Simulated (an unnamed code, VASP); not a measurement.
**One calculation of CaGaSnP, two programs**

The input INCAR:

```
PREC = Accurate
ENCUT = 500
EDIFF = 1E-6
ISMEAR = -1
SIGMA = 0.1063
LREAL = F
LASPH = T
NELM = 120
ALGO = Normal
ISIF = 2
LWAVE = F
LCHARG = F
GGA = PE
NBANDS = 29
GGA_COMPAT = F
```

File KPOINTS:

```
regular mesh
0
Gamma
  9 9 6
```

File POSCAR:

```
CaGaSnP
1.0
    4.5958340000      0.0000000000      0.0000000000
   -2.2979170000      3.9801100000      0.0000000000
    0.0000000000      0.0000000000      5.3408050000
Ca Ga P Sn
1 1 1 1
Direct
    0.0000000000      0.0000000000      0.0000000000
    0.6667000000      0.3333000000      0.5509000000
    0.6667000000      0.3333000000      0.8737000000
    0.3333000000      0.6667000000      0.4424000000
```

Input for the unnamed code:

```yaml
crystal:
  lattice:
    - [4.595834, 0.0, 0.0]
    - [-2.297917, 3.98011, 0.0]
    - [0.0, 0.0, 5.340805]
  atoms:
    - { symbol: Ca, position: [0.0, 0.0, 0.0] }
    - { symbol: Ga, position: [0.6667, 0.3333, 0.5509] }
    - { symbol: P, position: [0.6667, 0.3333, 0.8737] }
    - { symbol: Sn, position: [0.3333, 0.6667, 0.4424] }
  symmetry: { tolerance: 0.0003 }
kpoints:
  mp_grid: { grid: [9, 9, 6], shift: [0, 0, 0] }
  band_path:
    path:
      - [0.0, 0.0, 0.0]
      - [0.5, 6.0e-08, 0.0]
      - [0.33333333, 0.3333334, 0.0]
      - [0.0, 0.0, 0.0]
      - [0.0, 0.0, 0.5]
      - [0.5, 6.0e-08, 0.5]
      - [0.33333333, 0.3333334, 0.5]
      - [0.0, 0.0, 0.5]
      - [0.5, 6.0e-08, 0.5]
      - [0.5, 6.0e-08, 0.0]
      - [0.33333333, 0.3333334, 0.5]
    npoints: 6
magnetization:
  spin_polarized: false
scf:
  occupations: { method: fermi_dirac, width: 0.1063 }
  lower_state_search: "off"
  max_iter: 200
hamiltonian:
  pseudopotentials: { kind: paw }
  xc: pbe
basis:
  ecutwfc: 420
  fft_grid_basis: typed
output:
  forces: true
  stress: true
  eigenvalues: true
  bader: true
  populations: true
  elf: true
  write_potential: true
  volumetric_format: npy
  dos:
    e_range: [-12, 8]
    de: 0.05
    projected: { site_lists: { Ca: [Ca], Ga: [Ga], P: [P], Sn: [Sn] } }
checkpoint:
  read: saved_state
```

Alike in both runs: task single point; functional PBE; k mesh 9 × 9 × 6; occupations fermi-dirac, width 0.1063 eV; no spin polarisation.

|  | VASP | unnamed code |
| --- | --- | --- |
| version | VASP 6.6.1 | unnamed code |
| potentials or method | VASP PAW PBE potentials, release 64 (Ca_sv, Ga_d, P, Sn_d), cutoff 500 eV | PAW plane waves |
| valence electrons in the cell | 42 | 42 |

```csv
,VASP,unnamed code,unnamed code less VASP
pressure (GPa),22.4,22.1,-0.24
"traceless stress, the component that is largest in VASP (GPa)",35.97,35.64,-0.326
rms of the force components (eV/Å),7.811,7.724,-0.0861
```

Atom by atom the forces differ by 0.086 eV/Å (rms over components). The unnamed code's warnings: structure snapped to symmetry.
